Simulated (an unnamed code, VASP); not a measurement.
**Cd: VASP beside the unnamed code**

File INCAR:

```
SYSTEM = Cd
  PREC = Accurate
  ENCUT = 520
  EDIFF = 1E-7
  ISMEAR = -1
  SIGMA = 0.03
  LREAL = .FALSE.
  LASPH = .TRUE.
  NELM = 60
  ALGO = Normal
  ISIF = 2
  LWAVE = .FALSE.
  LCHARG = .TRUE.
  GGA = CA
  LELF = .TRUE.
  LVHAR = .TRUE.
  NBANDS = 19
```

Contents of KPOINTS:

```
Automatic mesh
0
G
  13 13 6
  0 0 0
```

Contents of POSCAR:

```
Cd
1.0
    2.8818641727      0.0000000000      0.0000000000
   -1.4409320863      2.4957675838      0.0000000000
    0.0000000000      0.0000000000      5.6383707528
Cd
2
Direct
    0.3333333333      0.6666666667      0.2500000000
    0.6666666667      0.3333333333      0.7500000000
```

Input for the unnamed code:

```yaml
crystal:
  lattice:
    - [2.8818641727, 0.0, 0.0]
    - [-1.4409320863, 2.4957675838, 0.0]
    - [0.0, 0.0, 5.6383707528]
  atoms:
    - { symbol: Cd, position: [0.3333333333, 0.6666666667, 0.25] }
    - { symbol: Cd, position: [0.6666666667, 0.3333333333, 0.75] }
hamiltonian:
  xc: lda
  pseudopotentials:
    kind: paw
    paw:
      Cd: "pseudopotentials/Cd.paw"
basis:
  ecutwfc: 420
  fft_grid_basis: typed
kpoints:
  mp_grid: { grid: [13, 13, 6], shift: [0, 0, 0] }
magnetization:
  spin_polarized: false
scf:
  occupations: { method: fermi_dirac, width: 0.03 }
  lower_state_search: "off"
output:
  stress: true
```

Alike in both runs: task single point; functional LDA; k mesh 13 × 13 × 6; occupations fermi-dirac, width 0.03 eV; no spin polarisation.

```csv
,VASP,unnamed code
version,VASP 6.6.1,unnamed code
potentials or method,"VASP PAW LDA potentials, release 64 (Cd), cutoff 520 eV","plane waves (420 eV) with PAW, scalar-relativistic"
valence electrons in the cell,24,40
```

The unnamed code gave:

```
pressure (GPa)                                                : 0.1
traceless stress, the component that is largest in VASP (GPa) : -2.12
```

Q: Estimate VASP's values.

A: Pressure (GPa): 0.8; traceless stress, the component that is largest in VASP (GPa): -2.48.

LDA's correlation is that of Perdew and Zunger in VASP and of Perdew and Wang (1992) in the unnamed code. VASP's potentials hold 24 valence electrons a cell and the unnamed code's 40, so a difference there can come from the potentials and not from the codes.

How long it took:

|  | VASP | unnamed code |
| --- | --- | --- |
| wall time | not given | 2.4 s |
| run on | 1 core | 2 threads |
| processor | Intel Xeon Platinum 8259CL (Skylake/Cascade Lake) | Intel Xeon Platinum 8375C (Ice Lake) |
| launch command | `mpirun -np 1 vasp_std > vasp.out` | `dft run input.yaml --threads 2 --pin off --max-ram 5120MiB --backend cpu --events-out ev --progress --plain --runs-dir out` |

Each time is that of a single run on a host shared with other jobs, which can slow it. A time includes anything else that the run computed. The unnamed code was a development build. These times show the scale of the cost.
